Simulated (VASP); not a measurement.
# AlW6O18 (a cell with a defect) in VASP: single point with PBE+D3(BJ)

Aim: the single point of AlW6O18 (a cell with a defect) with PBE+D3(BJ).

Everything below comes from runs of VASP 6.6.1. Logs are shortened: lines on timing, memory, paths and dates and some standing lists are left out, and cuts for length are marked.

### Step 1. The cell of the first run

The cell holds a defect, 25 atoms: a = 7.511 Å, b = 7.511 Å, c = 7.712 Å, α = 90.00°, β = 90.00°, γ = 120.00°.

### Step 2. Single point, PBE+D3(BJ), collinear spin

Contents of INCAR:

```
PREC = Accurate
ENCUT = 520
EDIFF = 1E-6
ISMEAR = -1
SIGMA = 0.02
LREAL = F
LASPH = T
NELM = 200
ALGO = Normal
ISIF = 2
LWAVE = F
LCHARG = F
ISPIN = 2
MAGMOM = 0 0 0 0 0 0 0 0 0 0 0 0 0 0 0 0 0 0 0 0 0 0 0 0 1
LORBIT = 11
LMAXMIX = 4
GGA = PE
IVDW = 12
NBANDS = 120
GGA_COMPAT = F
```

Contents of KPOINTS:

```
Automatic mesh
0
Gamma
  2 2 1
```

Contents of POSCAR:

```
AlW6O18
1.0
    7.5109760000      0.0000000000      0.0000000000
   -3.7554880000      6.5046960000      0.0000000000
    0.0000000000      0.0000000000      7.7117590000
W O Al
6 18 1
Direct
    0.5671310133      0.5950777715      0.2634807441
    0.5200269028      0.5335683635      0.7914925765
    0.0131503786      0.5062650122      0.7648708939
    0.4712001276      0.0137592902      0.2421885850
    0.4806899656      0.0168954860      0.7270325745
    0.0041652307      0.4721050761      0.2413457163
    0.5309388831      0.5688659393      0.5220080140
    0.4727414340      0.4704447372      0.0397574665
    0.8162020131      0.5760299943      0.2769925772
    0.7775916085      0.6030566225      0.7756725800
    0.4047218169      0.2540164829      0.7112774141
    0.3458815162      0.1370548293      0.3229224357
    0.7428654392      0.2125541301      0.2394654708
    0.7704239399      0.2564608707      0.7379379983
    0.5045052954     -0.0705029105      0.5177288346
    0.4831491567      0.0313465841     -0.0133691937
    0.2134034606      0.7346231092      0.2301550139
    0.2131108739      0.8240661823      0.7675162048
    0.0365964620      0.4436640851     -0.0044088515
    0.5374349587      0.7915512116      0.8135757354
    0.6047224574      0.8325831061      0.1594707511
   -0.0023375837      0.4761944294      0.4987707733
    0.1949490755      0.3723771257      0.3171779616
    0.2241829851      0.4340402688      0.7190058714
    0.2758368125      0.3335128959      0.5116472130
```

Potentials or basis: VASP PAW PBE potentials, release 64 (W_sv, O, Al).

Launch:

```console
cat potpaw_PBE.64/W_sv/POTCAR potpaw_PBE.64/O/POTCAR potpaw_PBE.64/Al/POTCAR > POTCAR
mpirun -np 1 vasp_std > vasp.out
```

OUTCAR:

```text
PREC = Accurate
   ENCUT = 520
   EDIFF = 1E-6
   ISMEAR = -1
   LREAL = F
   LASPH = T
   NELM = 200
   ISIF = 2
   ISPIN = 2
   LORBIT = 11
   GGA = PE
   IVDW = 12
 IVDW          = 12

 ion  position               nearest neighbor table
   1  0.567  0.595  0.263-  21 1.84   8 1.92   9 1.95   7 2.01  23 2.47  25 2.83
   2  0.520  0.534  0.791-  10 1.74  20 1.88  11 1.93   8 1.96  24 2.04   7 2.09  25 2.74
   3  0.013  0.506  0.765-  14 1.86  19 1.87  24 1.95  22 2.06  18 2.09  10 2.23
   4  0.471  0.014  0.242-  12 1.73  13 1.83  16 1.97  17 2.02  21 2.15  15 2.27
   5  0.481  0.017  0.727-  15 1.78  18 1.82  16 2.00  14 2.02  20 2.05  11 2.13
   6  0.004  0.472  0.241-  17 1.81  19 1.94   9 1.94  13 1.96  22 1.99  23 2.01  25 3.42
   7  0.531  0.569  0.522-  25 1.85   1 2.01   2 2.09
   8  0.473  0.470  0.040-   1 1.92   2 1.96
   9  0.816  0.576  0.277-   6 1.94   1 1.95
  10  0.778  0.603  0.776-   2 1.74   3 2.23
  11  0.405  0.254  0.711-   2 1.93  25 2.06   5 2.13
  12  0.346  0.137  0.323-   4 1.73  25 2.31
  13  0.743  0.213  0.239-   4 1.83   6 1.96
  14  0.770  0.256  0.738-   3 1.86   5 2.02
  15  0.505  0.929  0.518-   5 1.78   4 2.27
  16  0.483  0.031  0.987-   4 1.97   5 2.00
  17  0.213  0.735  0.230-   6 1.81   4 2.02
  18  0.213  0.824  0.768-   5 1.82   3 2.09
  19  0.037  0.444  0.996-   3 1.87   6 1.94
  20  0.537  0.792  0.814-   2 1.88   5 2.05
  21  0.605  0.833  0.159-   1 1.84   4 2.15
  22  0.998  0.476  0.499-   6 1.99   3 2.06
  23  0.195  0.372  0.317-  25 1.70   6 2.01   1 2.47
  24  0.224  0.434  0.719-  25 1.89   3 1.95   2 2.04
  25  0.276  0.334  0.512-  23 1.70   7 1.85  24 1.89  11 2.06  12 2.31   2 2.74   1 2.83   6 3.42

  LATTYP: Found a hexagonal cell.
 ALAT       =     7.5109760000
 C/A-ratio  =     1.0267319454

  Lattice vectors:

 A1 = (   7.5109760000,   0.0000000000,   0.0000000000)
 A2 = (  -3.7554880000,   6.5046960000,   0.0000000000)
 A3 = (   0.0000000000,   0.0000000000,   7.7117590000)

Analysis of symmetry for initial positions (statically):
=====================================================================
 Subroutine PRICEL returns:
 Original cell was already a primitive cell.

 Routine SETGRP: Setting up the symmetry group for a
 hexagonal supercell.

 Subroutine GETGRP returns: Found  1 space group operations
 (whereof  1 operations were pure point group operations)
 out of a pool of 24 trial point group operations.

The static configuration has the point symmetry C_1 .

Analysis of symmetry for dynamics (positions and initial velocities):
=====================================================================
 Subroutine PRICEL returns:
 Original cell was already a primitive cell.

 Routine SETGRP: Setting up the symmetry group for a
 hexagonal supercell.

 Subroutine GETGRP returns: Found  1 space group operations
 (whereof  1 operations were pure point group operations)
 out of a pool of 24 trial point group operations.

The dynamic configuration has the point symmetry C_1 .

Analysis of structural, dynamic, and magnetic symmetry:
=====================================================================
 Subroutine PRICEL returns:
 Original cell was already a primitive cell.

 Routine SETGRP: Setting up the symmetry group for a
 hexagonal supercell.

 Subroutine GETGRP returns: Found  1 space group operations
 (whereof  1 operations were pure point group operations)
 out of a pool of 24 trial point group operations.

The overall configuration has the point symmetry C_1 .

 Subroutine INISYM returns: Found  1 space group operations
 (whereof  1 operations are pure point group operations),
 and found     1 'primitive' translations

----------------------------------------------------------------------------------------

                                     Primitive cell

  volume of cell :     376.7704

  direct lattice vectors                    reciprocal lattice vectors
     7.510976000  0.000000000  0.000000000     0.133138490  0.076867543  0.000000000
    -3.755488000  6.504696000  0.000000000     0.000000000  0.153735086  0.000000000
[... 94 lines left out ...]
   total plane-waves  NPLWV = 188160
   dimension x,y,z NGX =    56 NGY =   56 NGZ =   60
   dimension x,y,z NGXF=   112 NGYF=  112 NGZF=  120
   ions per type =               6  18   1
   NGX,Y,Z   is equivalent  to a cutoff of  12.39, 12.39, 12.93 a.u.
   NGXF,Y,Z  is equivalent  to a cutoff of  24.79, 24.79, 25.87 a.u.
 SYSTEM =  unknown system
   PREC   = accura    normal or accurate (medium, high low for compatibility)
   ISTART =      0    job   : 0-new  1-cont  2-samecut
   ICHARG =      2    charge: 1-file 2-atom 10-const
   ISPIN  =      2    spin polarized calculation?
   LNONCOLLINEAR =      F non collinear calculations
   LSORBIT =      F    spin-orbit coupling
   LASPH  =      T    aspherical Exc in radial PAW
   ENCUT  =  520.0 eV  38.22 Ry    6.18 a.u.  13.97 13.97 14.34*2*pi/ulx,y,z
   NELM   =    200;   NELMIN=  2; NELMDL= -5     # of ELM steps
   EDIFF  = 0.1E-05   stopping-criterion for ELM
   LREAL  =      F    real-space projection
   EDIFFG = 0.1E-04   stopping-criterion for IOM
   NSW    =      0    number of steps for IOM
   IBRION =     -1    ionic relax: 0-MD 1-quasi-New 2-CG
   NFREE  =      0    steps in history (QN), initial steepest desc. (CG)
   ISIF   =      2    stress and relaxation
   ISYM   =      2    0-nonsym 1-usesym 2-fastsym
   POTIM  = 0.5000    time-step for ionic-motion
   TEBEG  =    0.0;   TEEND  =   0.0 temperature during run
   PSTRESS=    0.0 pullay stress
   NELECT =     195.0000    total number of electrons
   NUPDOWN=      -1.0000    fix difference up-down
   EMIN   =  10.00;   EMAX   =-10.00  energy-range for DOS
   EFERMI =   0.00;   METHOD = LEGACY
   ISMEAR =    -1;   SIGMA  =   0.02  broadening in eV -4-tet -1-fermi 0-gaus
   EFERMI_NEDOS =   21; number of points for ismear=-14 and -15
   IALGO  =     38    algorithm
   IMIX   =      4    mixing-type and parameters
     AMIX     =   0.40;   BMIX     =  1.00
     AMIX_MAG =   1.60;   BMIX_MAG =  1.00
  volume/ion in A,a.u.               =      15.07       101.70
  Fermi-wavevector in a.u.,A,eV,Ry     =   1.314400  2.483855 23.506056  1.727646
  Thomas-Fermi vector in A             =   2.444655
   LORBIT       =     11    0 simple, 1 ext, 2 COOP (PROOUT), +10 PAW based schemes
   GGA     = PE    functional components
   LHFCALC =     F    Hartree Fock is set to
   AEXX    =    0.0000 exact exchange contribution
   IVDW    =    12    specifies the selected vdW correction
   LEPSILON=     F    determine dielectric tensor
   LRPA    =     F    only Hartree local field effects (RPA)
 spin polarized calculation
  energy-cutoff  :      520.00
  volume of cell :      376.77
 maximum number of plane-waves:     10178
 NGX is ok and might be reduce to    56
   NGX = 27   NGY = 27   NGZ = 29

 number of electron     194.9999986 magnetization       0.0002804

 number of electron     194.9999986 magnetization      -0.0002415

 Free energy of the ion-electron system (eV)
  ---------------------------------------------------
  ext. energy  EPLUGINS =         0.00000000
  ---------------------------------------------------
  free energy    TOTEN  =      -217.92874173 eV

  energy without entropy =     -217.91482022  energy(sigma->0) =     -217.92178098

 E-fermi :   3.4445     XC(G=0):  -9.2273

 val. band max:        3.4407490601   @ k =   0.5000   0.5000   0.0000
 cond. band min:       3.4481698304   @ k =   0.5000   0.0000   0.0000
 fundamental gap:      0.0074207704
 Fermi energy:         3.4445103505

 spin component 1

 k-point     1 :       0.0000    0.0000    0.0000
  band No.  band energies     occupation
      1     -73.3087      1.00000
      2     -73.2998      1.00000
      3     -73.2588      1.00000
      4     -73.1613      1.00000
      5     -72.9351      1.00000
      6     -72.8006      1.00000
[... 437 lines left out ...]
    108       5.0395      0.00000
    109       5.2514      0.00000
 Fermi energy:         3.4445103505

 spin component 2

 k-point     1 :       0.0000    0.0000    0.0000
  band No.  band energies     occupation
      1     -73.3087      1.00000
      2     -73.2997      1.00000
      3     -73.2590      1.00000
      4     -73.1615      1.00000
      5     -72.9351      1.00000
      6     -72.8005      1.00000
[... 437 lines left out ...]
    108       5.0395      0.00000
    109       5.2514      0.00000
 [bands above 109 left out]

------------------------ aborting loop because EDIFF is reached ----------------------------------------

 Edisp (eV)   -3.73443

 E8    (eV) :    -1.4981

  FORCE on cell =-STRESS in cart. coord.  units (eV):
  Direction    XX          YY          ZZ          XY          YZ          ZX
  --------------------------------------------------------------------------------------
  -------------------------------------------------------------------------------------
  Total       4.06873    -0.18271   -25.58902     2.33371     2.55474    -0.26591
  in kB      17.30185    -0.77695  -108.81467     9.92384    10.86379    -1.13076
  external pressure =      -30.76 kB  Pullay stress =        0.00 kB

 VOLUME and BASIS-vectors are now :
 -----------------------------------------------------------------------------
  energy-cutoff  :      520.00
  volume of cell :      376.77
      direct lattice vectors                 reciprocal lattice vectors
     7.510976000  0.000000000  0.000000000     0.133138490  0.076867543  0.000000000
    -3.755488000  6.504696000  0.000000000     0.000000000  0.153735086  0.000000000
     0.000000000  0.000000000  7.711759000     0.000000000  0.000000000  0.129672102

 POSITION                                       TOTAL-FORCE (eV/Angst)
 -----------------------------------------------------------------------------------
      2.02490      3.87080      2.03190         1.288837      0.424786     -2.071689
      1.90210      3.47070      6.10380        -2.252874      3.147560      2.667177
     -1.80250      3.29310      5.89850        -1.863423      0.985158     -4.087617
      3.48750      0.08950      1.86770         0.776752     -1.543687     -4.316368
      3.54700      0.10990      5.60670         0.079335      1.900842      3.757594
     -1.74170      3.07090      1.86120        -0.810448     -0.332914      3.287113
[... 17 lines left out ...]
      0.05380      2.82330      5.54480        -1.232814     -1.035776     -0.449313
      0.81930      2.16940      3.94570         0.625114     -0.447871      1.679448
 -----------------------------------------------------------------------------------
    total drift:                               -0.000304      0.000697     -0.000621

  FREE ENERGIE OF THE ION-ELECTRON SYSTEM (eV)
  ---------------------------------------------------
  free  energy   TOTEN  =      -221.6631680481 eV

  energy  without entropy=     -221.6492465381  energy(sigma->0) =     -221.65620729

 total charge

# of ion       s       p       d       tot
------------------------------------------
    1        2.334   6.335   3.141  11.810
    2        2.384   6.518   3.160  12.063
    3        2.334   6.412   3.014  11.761
    4        2.363   6.458   3.161  11.983
    5        2.364   6.471   3.067  11.902
    6        2.358   6.496   3.073  11.927
[... 17 lines left out ...]
   24        1.564   3.558   0.000   5.123
   25        0.330   0.376   0.000   0.706
--------------------------------------------------
tot         42.740 101.620  18.617 162.977

 magnetization (x)

# of ion       s       p       d       tot
------------------------------------------
    1        0.000   0.000   0.000   0.000
    2       -0.000   0.000  -0.000  -0.000
    3       -0.000  -0.000  -0.000  -0.000
    4       -0.000  -0.000  -0.000  -0.000
    5       -0.000  -0.000  -0.000  -0.000
    6        0.000   0.000   0.000   0.000
[... 17 lines left out ...]
   24        0.000   0.000   0.000   0.000
   25       -0.000  -0.000   0.000  -0.000
--------------------------------------------------
tot          0.000   0.000  -0.000  -0.000
```

Wall time 25 min (1 thread of Intel Xeon 8259CL, shared host); peak memory 0.7 GiB.

Results:

```
Free energy                                           : -221.6632 eV
Pressure                                              : -3.1 GPa
Largest force                                         : 4.701 eV/Å
Net moment                                            : 0.00 μB per cell
Valence electrons inside the program's atomic spheres : W 11.81, 12.06, 11.76, 11.98, 11.90, 11.93; O 5.08, 5.02, 5.01, 5.05, 5.07, 5.04, 5.00, 5.06, 4.99, 5.09, 5.12 (each value once); Al 0.71
Dispersion energy per atom                            : -0.149 eV
```

Forces on the atoms (eV/Å):
```
W    1.289  0.425 -2.072
W   -2.253  3.148  2.667
W   -1.863  0.985 -4.088
W    0.777 -1.544 -4.316
W    0.079  1.901  3.758
W   -0.810 -0.333  3.287
O    0.114 -0.721 -2.121
O    0.802 -0.506 -0.218
O   -3.010  0.649 -1.402
O    4.193  0.355  0.736
O    0.644 -2.665 -1.721
O   -2.084  2.083  1.787
O    0.572  0.546  0.736
O   -0.243 -1.159  0.439
O    0.450  0.046 -1.793
O   -0.485  0.430  1.839
O    0.773  2.289  0.089
O   -1.535 -2.926 -0.678
O   -0.369  0.212  0.262
O    1.265 -0.749 -0.856
O    1.810 -2.252  2.720
O    0.033  0.720  1.418
O    0.459  0.550 -1.705
O   -1.233 -1.036 -0.449
Al   0.625 -0.448  1.679
```

Stress tensor (GPa, compression positive):
```
  1.73   0.99  -0.11
  0.99  -0.08   1.09
 -0.11   1.09 -10.88
```

Caveat: the k points lie up to 0.81 Å⁻¹ apart, too coarse for converged energies, forces and pressures; the atoms stand as in a frame of molecular dynamics; spin-orbit coupling is left out, which moves the levels of the heavy elements.
